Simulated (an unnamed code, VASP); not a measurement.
# CsSnI3: VASP beside the unnamed code

```
CELL_PARAMETERS angstrom
6.29879 0.00000 0.00000
0.00000 6.29879 0.00000
0.00000 0.00000 6.20570
ATOMIC_POSITIONS crystal
Cs 0.00000 0.00000 0.00000
Sn 0.50000 0.50000 0.50000
I 0.00000 0.50000 0.50000
I 0.50000 0.00000 0.50000
I 0.50000 0.50000 0.00000
```

Change from the starting cell: strain +0.015 along x and y, +0.000 along z, atoms carried along.

Alike in both runs: task single point; functional PBE; k mesh 6 × 6 × 6; occupations gaussian, width 0.03 eV; no spin polarisation.

```csv
,VASP,unnamed code
version,VASP 6.6.1,unnamed code
potentials or method,"VASP PAW PBE potentials, release 64 (Cs_sv, Sn_d, I)","scalar-relativistic, plane waves, PAW"
plane-wave cutoff (eV),520,420
valence electrons in the cell,44,74
```

VASP gave:

- gap on the k mesh at the Fermi level (eV): 0.40
- least direct gap on the mesh (eV): 0.40
- pressure (GPa): 0.1
- traceless stress, the component that is largest in VASP (GPa): 0.33

**Question.** What did the unnamed code give for the same quantities?

**Answer.** gap on the k mesh at the Fermi level (eV): 0.41; least direct gap on the mesh (eV): 0.41; pressure (GPa): 0.1; traceless stress, the component that is largest in VASP (GPa): 0.33.

VASP's potentials hold 44 valence electrons a cell and the unnamed code's 74, so a difference there can come from the potentials and not from the codes.

Spin-orbit coupling is off throughout.

Cost of the runs:

- unnamed code: 31 s of wall time on 1 thread of an Arm Neoverse V1, started by `dft run input.yaml --threads 1 --pin off --max-ram 2560MiB --backend cpu --events-out ev --progress --plain --runs-dir out`.

Each time is that of a single run on a shared host, so it is rough. A run may also have computed things that aren't shown. The unnamed code was a development build.
